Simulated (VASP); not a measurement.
CaF2, 3 atoms in the cell. It takes space group Fm-3m (No. 225, cubic). The conventional cell has a = 5.420 Å, b = 5.420 Å, c = 5.420 Å, α = 90.00°, β = 90.00°, γ = 90.00°. Within 3.1 Å of Ca (site symmetry m-3m) lie 8 F at 2.35 Å. F (site symmetry -43m) has 4 Ca at 2.35 Å and 6 F at 2.71 Å within 3.1 Å. 

- Program: VASP 6.6.1
- Task: single point
- Functional: PBEsol
- Potentials or basis: VASP PAW PBE potentials, release 64 (Ca_sv, F)
- Cutoff: 600 eV
- k mesh: 6 × 6 × 6
- Occupations: gaussian, width 0.01 eV
- Spin: no spin polarisation
- Dipole correction: no
- Further INCAR settings: ALGO = Normal; EDIFF = 1e-06; NBANDS = 19

Potentials or basis: VASP PAW PBE potentials, release 64 (Ca_sv, F).

Launch:

```console
$ cat potpaw_PBE.64/Ca_sv/POTCAR potpaw_PBE.64/F/POTCAR > POTCAR
$ mpirun -np 1 vasp_std > vasp.out
```

Hardware: 1 thread of AMD EPYC 7R43 64-Core Processor (Zen 3), with other jobs on the host.

Problem. How long does it take, and how much memory?

Solution. It took 19 s on 1 thread of AMD EPYC 7R43 64-Core Processor (Zen 3), on a shared host, peak memory 0.14 GiB. Counts: scf iterations 13, k points 16.
